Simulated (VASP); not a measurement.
Wanted: the native input for a VASP 6.6.1 run.

```yaml
Task: single point
Functional: PBE
Potentials_or_basis: VASP PAW PBE potentials, release 64 (Ti_sv, Ru_pv, C)
Cutoff: 600 eV
k_mesh: 4 × 4 × 6
Occupations: gaussian, width 0.2 eV
Spin: no spin polarisation
Dipole_correction: no
Further_INCAR_settings: ALGO = Normal; EDIFF = 1e-06; NBANDS = 34
```

The structure of Ti2RuC3 lies in POSCAR:

```
Ti2RuC3
1.0
    5.1116803579      0.0000000000      0.0000000000
   -2.5558401790      4.4268450460      0.0000000000
    0.0000000000      0.0000000000      2.9749616363
Ti Ru C
2 1 3
Direct
    0.3333333333      0.6666666667      0.0000000000
    0.6666666667      0.3333333333      0.0000000000
    0.0000000000      0.0000000000      0.0000000000
    0.5000000000      0.0000000000      0.5000000000
    0.5000000000      0.5000000000      0.5000000000
    0.0000000000      0.5000000000      0.5000000000
```

The cell was generated, and may not be a known phase.

These files were run (other wordings do the same):

INCAR

```
ALGO = Normal
EDIFF = 1E-6
ENCUT = 600
GGA = PE
GGA_COMPAT = F
ISIF = 2
ISMEAR = 0
LASPH = T
LCHARG = F
LREAL = F
LWAVE = F
NBANDS = 34
NELM = 120
PREC = Accurate
SIGMA = 0.2
```

KPOINTS

```
k-points
0
Gamma
  4 4 6
```

Potentials or basis: VASP PAW PBE potentials, release 64 (Ti_sv, Ru_pv, C).

Command:

```sh
$ cat potpaw_PBE.64/Ti_sv/POTCAR potpaw_PBE.64/Ru_pv/POTCAR potpaw_PBE.64/C/POTCAR > POTCAR
$ mpirun -np 1 vasp_std > vasp.out
```

It gave:

```yaml
Pressure: -0.4 GPa
Band_gap_on_the_k_mesh: zero (bands 25 and 26 overlap by 1.43 eV)
```

Wall time 49 s on 1 thread of Intel Xeon 8481C, with other jobs on the host, peak memory 0.22 GiB.
